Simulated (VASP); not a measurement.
# Al2InN3 in VASP: single point with PBE

Aim: the single point of Al2InN3 with PBE.

Program: VASP 6.6.1. These are calculated values, not measurements. Logs are shortened: lines on timing, memory, paths and dates and some standing lists are left out, and cuts for length are marked.

## 1. The cell of the first run

The typed cell holds 6 atoms: a = 3.779 Å, b = 3.779 Å, c = 5.699 Å, α = 90.00°, β = 90.00°, γ = 90.00°.

The cell was generated, and may not be a known phase.

## 2. Single point, PBE

The input, INCAR:

```
SYSTEM = Al2InN3
PREC = Accurate ; ENCUT = 600
EDIFF = 1E-6 ; ISMEAR = 0
SIGMA = 0.15 ; LREAL = .False.
LASPH = .True. ; NELM = 120
ALGO = Normal ; ISIF = 2
LWAVE = .False. ; LCHARG = .True.
GGA = PE ; LELF = .True.
LVHAR = .True. ; NBANDS = 26
GGA_COMPAT = .False.
```

The input, KPOINTS:

```
Automatic mesh
0
Gamma
  3 3 3
  0 0 0
```

The input, POSCAR:

```
Al2InN3
1.0
    3.7785011934      0.0000000000      0.0000000000
    0.0000000000      3.7785011934      0.0000000000
    0.0000000000      0.0000000000      5.6989299885
Al In N
2 1 3
Direct
    0.0000000000      0.5000000000      1.0000422031
    0.5000000000      0.0000000000     -0.0000422031
    0.5000000000      0.5000000000      0.5000000000
    0.0000000000      0.0000000000      0.1496350638
    0.0000000000      0.0000000000      0.8503649362
    0.5000000000      0.5000000000      0.0000000000
```

Potentials or basis: VASP PAW PBE potentials, release 64 (Al, In_d, N).

Command:

```bash
$ cat potpaw_PBE.64/Al/POTCAR potpaw_PBE.64/In_d/POTCAR potpaw_PBE.64/N/POTCAR > POTCAR
$ mpirun -np 1 vasp_std > vasp.out
```

OUTCAR:

```text
SYSTEM = Al2InN3
   PREC = Accurate
   ENCUT = 600
   EDIFF = 1E-6
   ISMEAR = 0
   LREAL = .False.
   LASPH = .True.
   NELM = 120
   ISIF = 2
   GGA = PE

 ion  position               nearest neighbor table
   1  0.000  0.500  0.000-   6 1.89   6 1.89   4 2.07   4 2.07   5 2.07   5 2.07   2 2.67   2 2.67
                             2 2.67   2 2.67   3 3.42   3 3.42   3 3.42   3 3.42
   2  0.500  0.000  1.000-   6 1.89   6 1.89   5 2.07   5 2.07   4 2.07   4 2.07   1 2.67   1 2.67
                             1 2.67   1 2.67   3 3.42   3 3.42   3 3.42   3 3.42
   3  0.500  0.500  0.500-   6 2.85   6 2.85   1 3.42   2 3.42   2 3.42   1 3.42   2 3.42   2 3.42
                             1 3.42   1 3.42
   4  0.000  0.000  0.150-   5 1.71   1 2.07   1 2.07   2 2.07   2 2.07
   5  0.000  0.000  0.850-   4 1.71   2 2.07   2 2.07   1 2.07   1 2.07
   6  0.500  0.500  0.000-   1 1.89   2 1.89   2 1.89   1 1.89   3 2.85   3 2.85

  LATTYP: Found a simple tetragonal cell.
 ALAT       =     3.7785011934
 C/A-ratio  =     1.5082514724

  Lattice vectors:

 A1 = (   3.7785011934,   0.0000000000,   0.0000000000)
 A2 = (   0.0000000000,   3.7785011934,   0.0000000000)
 A3 = (   0.0000000000,   0.0000000000,   5.6989299885)

Analysis of symmetry for initial positions (statically):
=====================================================================
 Subroutine PRICEL returns:
 Original cell was already a primitive cell.

 Routine SETGRP: Setting up the symmetry group for a
 simple tetragonal supercell.

 Subroutine GETGRP returns: Found  8 space group operations
 (whereof  8 operations were pure point group operations)
 out of a pool of 16 trial point group operations.

The static configuration has the point symmetry D_2d.

Analysis of symmetry for dynamics (positions and initial velocities):
=====================================================================
 Subroutine PRICEL returns:
 Original cell was already a primitive cell.

 Routine SETGRP: Setting up the symmetry group for a
 simple tetragonal supercell.

 Subroutine GETGRP returns: Found  8 space group operations
 (whereof  8 operations were pure point group operations)
 out of a pool of 16 trial point group operations.

The dynamic configuration has the point symmetry D_2d.

 Subroutine INISYM returns: Found  8 space group operations
 (whereof  8 operations are pure point group operations),
 and found     1 'primitive' translations

----------------------------------------------------------------------------------------

                                     Primitive cell

  volume of cell :      81.3640

  direct lattice vectors                    reciprocal lattice vectors
     3.778501193  0.000000000  0.000000000     0.264655203  0.000000000  0.000000000
     0.000000000  3.778501193  0.000000000     0.000000000  0.264655203  0.000000000
     0.000000000  0.000000000  5.698929988     0.000000000  0.000000000  0.175471536

  length of vectors
     3.778501193  3.778501193  5.698929988     0.264655203  0.264655203  0.175471536

  position of ions in fractional coordinates (direct lattice)
     0.000000000  0.500000000  0.000042203
     0.500000000  0.000000000  0.999957797
     0.500000000  0.500000000  0.500000000
     0.000000000  0.000000000  0.149635064
     0.000000000  0.000000000  0.850364936
     0.500000000  0.500000000  0.000000000

  ion indices of the primitive-cell ions
   primitive index   ion index
                 1           1
                 2           2
                 3           3
                 4           4
                 5           5
                 6           6

----------------------------------------------------------------------------------------

 KPOINTS: Automatic mesh

Automatic generation of k-mesh.
 Grid dimensions read from file:
 generate k-points for:    3    3    3

 Generating k-lattice:

  Cartesian coordinates                     Fractional coordinates (reciprocal lattice)
     0.088218401  0.000000000  0.000000000     0.333333333  0.000000000  0.000000000
     0.000000000  0.088218401  0.000000000     0.000000000  0.333333333  0.000000000
     0.000000000  0.000000000  0.058490512     0.000000000  0.000000000  0.333333333

  Length of vectors
     0.088218401  0.088218401  0.058490512

  Shift w.r.t. Gamma in fractional coordinates (k-lattice)
     0.000000000  0.000000000  0.000000000

 Subroutine IBZKPT returns following result:
 ===========================================

 Found      6 irreducible k-points:

 Following reciprocal coordinates:
            Coordinates               Weight
  0.000000  0.000000  0.000000      1.000000
  0.333333  0.000000  0.000000      4.000000
  0.333333  0.333333  0.000000      4.000000
  0.000000  0.000000  0.333333      2.000000
  0.333333  0.000000  0.333333      8.000000
  0.333333  0.333333  0.333333      8.000000
   k-points           NKPTS =      6   k-points in BZ     NKDIM =      6   number of bands    NBANDS=     26
   number of dos      NEDOS =    301   number of ions     NIONS =      6
   total plane-waves  NPLWV =  43200
   dimension x,y,z NGX =    30 NGY =   30 NGZ =   48
   dimension x,y,z NGXF=    60 NGYF=   60 NGZF=   96
   ions per type =               2   1   3
   NGX,Y,Z   is equivalent  to a cutoff of  13.20, 13.20, 14.00 a.u.
   NGXF,Y,Z  is equivalent  to a cutoff of  26.40, 26.40, 28.00 a.u.
 SYSTEM =  Al2InN3
   PREC   = accura    normal or accurate (medium, high low for compatibility)
   ISTART =      0    job   : 0-new  1-cont  2-samecut
   ICHARG =      2    charge: 1-file 2-atom 10-const
   ISPIN  =      1    spin polarized calculation?
   LNONCOLLINEAR =      F non collinear calculations
   LSORBIT =      F    spin-orbit coupling
   LASPH  =      T    aspherical Exc in radial PAW
   ENCUT  =  600.0 eV  44.10 Ry    6.64 a.u.   7.55  7.55 11.38*2*pi/ulx,y,z
   NELM   =    120;   NELMIN=  2; NELMDL= -5     # of ELM steps
   EDIFF  = 0.1E-05   stopping-criterion for ELM
   LREAL  =      F    real-space projection
   EDIFFG = 0.1E-04   stopping-criterion for IOM
   NSW    =      0    number of steps for IOM
   IBRION =     -1    ionic relax: 0-MD 1-quasi-New 2-CG
   NFREE  =      0    steps in history (QN), initial steepest desc. (CG)
   ISIF   =      2    stress and relaxation
   ISYM   =      2    0-nonsym 1-usesym 2-fastsym
   POTIM  = 0.5000    time-step for ionic-motion
   TEBEG  =    0.0;   TEEND  =   0.0 temperature during run
   PSTRESS=    0.0 pullay stress
   NELECT =      34.0000    total number of electrons
   NUPDOWN=      -1.0000    fix difference up-down
   EMIN   =  10.00;   EMAX   =-10.00  energy-range for DOS
   EFERMI =   0.00;   METHOD = LEGACY
   ISMEAR =     0;   SIGMA  =   0.15  broadening in eV -4-tet -1-fermi 0-gaus
   EFERMI_NEDOS =   21; number of points for ismear=-14 and -15
   IALGO  =     38    algorithm
   IMIX   =      4    mixing-type and parameters
     AMIX     =   0.40;   BMIX     =  1.00
     AMIX_MAG =   1.60;   BMIX_MAG =  1.00
  volume/ion in A,a.u.               =      13.56        91.51
  Fermi-wavevector in a.u.,A,eV,Ry     =   1.223931  2.312894 20.381629  1.498007
  Thomas-Fermi vector in A             =   2.359024
   LORBIT       =      0    0 simple, 1 ext, 2 COOP (PROOUT), +10 PAW based schemes
   GGA     = PE    functional components
   LHFCALC =     F    Hartree Fock is set to
   AEXX    =    0.0000 exact exchange contribution
   IVDW    =     0    specifies the selected vdW correction
   LEPSILON=     F    determine dielectric tensor
   LRPA    =     F    only Hartree local field effects (RPA)
 non-spin polarized calculation
 Gauss-broadening in eV      SIGMA  =   0.15
  energy-cutoff  :      600.00
  volume of cell :       81.36
 maximum number of plane-waves:      2721
 NGX is ok and might be reduce to    30

 number of electron      34.0000016 magnetization

 Free energy of the ion-electron system (eV)
  ---------------------------------------------------
  ext. energy  EPLUGINS =         0.00000000
  ---------------------------------------------------
  free energy    TOTEN  =       -35.83674411 eV

  energy without entropy =      -35.83674410  energy(sigma->0) =      -35.83674411

 E-fermi :   6.6964     XC(G=0): -10.2873

 val. band max:        6.1288036163   @ k =   0.3333   0.0000   0.0000
 cond. band min:       7.2746382754   @ k =   0.3333   0.0000   0.3333
 fundamental gap:      1.1458346591
 Fermi energy:         6.6963622620

 k-point     1 :       0.0000    0.0000    0.0000
  band No.  band energies     occupation
      1     -11.7391      2.00000
      2      -8.1750      2.00000
      3      -8.1530      2.00000
      4      -8.0175      2.00000
      5      -7.9858      2.00000
      6      -7.9858      2.00000
[... 18 lines left out ...]
     25      14.2685      0.00000
     26      15.7389      0.00000

 k-point     2 :       0.3333    0.0000    0.0000
  band No.  band energies     occupation
      1     -11.2869      2.00000
      2      -8.4726      2.00000
      3      -8.1006      2.00000
      4      -8.0411      2.00000
      5      -8.0314      2.00000
      6      -7.9826      2.00000
[... 18 lines left out ...]
     25      16.0878      0.00000
     26      16.5770      0.00000

 k-point     3 :       0.3333    0.3333    0.0000
  band No.  band energies     occupation
      1     -10.9927      2.00000
      2      -8.4384      2.00000
      3      -8.0661      2.00000
      4      -8.0333      2.00000
      5      -8.0213      2.00000
      6      -8.0142      2.00000
[... 18 lines left out ...]
     25      14.0280      0.00000
     26      14.8259      0.00000

 k-point     4 :       0.0000    0.0000    0.3333
  band No.  band energies     occupation
      1     -11.7223      2.00000
      2      -8.1529      2.00000
      3      -8.0648      2.00000
      4      -8.0175      2.00000
      5      -7.9875      2.00000
      6      -7.9875      2.00000
[... 18 lines left out ...]
     25      14.2700      0.00000
     26      15.6173      0.00000

 k-point     5 :       0.3333    0.0000    0.3333
  band No.  band energies     occupation
      1     -11.2791      2.00000
      2      -8.3128      2.00000
      3      -8.1013      2.00000
      4      -8.0410      2.00000
      5      -8.0127      2.00000
      6      -7.9839      2.00000
[... 18 lines left out ...]
     25      15.2951      0.00000
     26      16.4660      0.00000

 k-point     6 :       0.3333    0.3333    0.3333
  band No.  band energies     occupation
      1     -10.9860      2.00000
      2      -8.2604      2.00000
      3      -8.0746      2.00000
      4      -8.0332      2.00000
      5      -8.0181      2.00000
      6      -8.0135      2.00000
[... 18 lines left out ...]
     25      15.0985      0.00000
     26      15.6581      0.00000

------------------------ aborting loop because EDIFF is reached ----------------------------------------

  FORCE on cell =-STRESS in cart. coord.  units (eV):
  Direction    XX          YY          ZZ          XY          YZ          ZX
  --------------------------------------------------------------------------------------
  -------------------------------------------------------------------------------------
  Total       -0.0784333     -0.0784333     -0.0220391      0.0000000      0.0000000      0.0000000
  in kB       -1.5444671     -1.5444671     -0.4339818      0.0000000      0.0000000      0.0000000
  external PRESSURE =      -1.1743053 kB  Pullay stress =       0.0000000 kB

 VOLUME and BASIS-vectors are now :
 -----------------------------------------------------------------------------
  energy-cutoff  :      600.00
  volume of cell :       81.36
      direct lattice vectors                 reciprocal lattice vectors
     3.778501193  0.000000000  0.000000000     0.264655203  0.000000000  0.000000000
     0.000000000  3.778501193  0.000000000     0.000000000  0.264655203  0.000000000
     0.000000000  0.000000000  5.698929988     0.000000000  0.000000000  0.175471536

 POSITION                                       TOTAL-FORCE (eV/Angst)
 -----------------------------------------------------------------------------------
      0.00000      1.88925      0.00024         0.000000     -0.000000     -0.000341
      1.88925      0.00000      5.69869         0.000000     -0.000000      0.000341
      1.88925      1.88925      2.84946        -0.000000     -0.000000      0.000000
      0.00000      0.00000      0.85276         0.000000     -0.000000     -0.003743
      0.00000      0.00000      4.84617         0.000000     -0.000000      0.003743
      1.88925      1.88925      0.00000         0.000000      0.000000      0.000000
 -----------------------------------------------------------------------------------
    total drift:                                0.000000      0.000000      0.000000

  FREE ENERGIE OF THE ION-ELECTRON SYSTEM (eV)
  ---------------------------------------------------
  free  energy   TOTEN  =       -35.8367441140 eV

  energy  without entropy=      -35.8367440964  energy(sigma->0) =      -35.83674411
```

Run time: 24 s. Hardware: 1 thread of Intel Xeon (Emerald Rapids), shared host; peak memory 0.2 GiB.

What came out:

```
Free energy            : -35.8367 eV
Pressure               : -0.1 GPa
Largest force          : 0.004 eV/Å
Band gap on the k mesh : 1.15 eV (least direct gap 1.19 eV)
```

Forces on the atoms (eV/Å):
```
Al   0.000  0.000  0.000
Al   0.000  0.000  0.000
In   0.000  0.000  0.000
N    0.000  0.000 -0.004
N    0.000  0.000  0.004
N    0.000  0.000  0.000
```

Stress tensor (GPa, compression positive):
```
-0.15  0.00  0.00
 0.00 -0.15  0.00
 0.00  0.00 -0.04
```

Levels at points of the mesh, in eV from the valence-band top:
```csv
k point,band 15,band 16,band 17,band 18,band 19,band 20
"(0.00, 0.00, 0.00)",-1.71,-0.91,-0.91,2.58,3.34,4.90
```

Caveat: the k points lie up to 0.55 Å⁻¹ apart; spin-orbit coupling is left out, which moves the levels of the heavy elements.
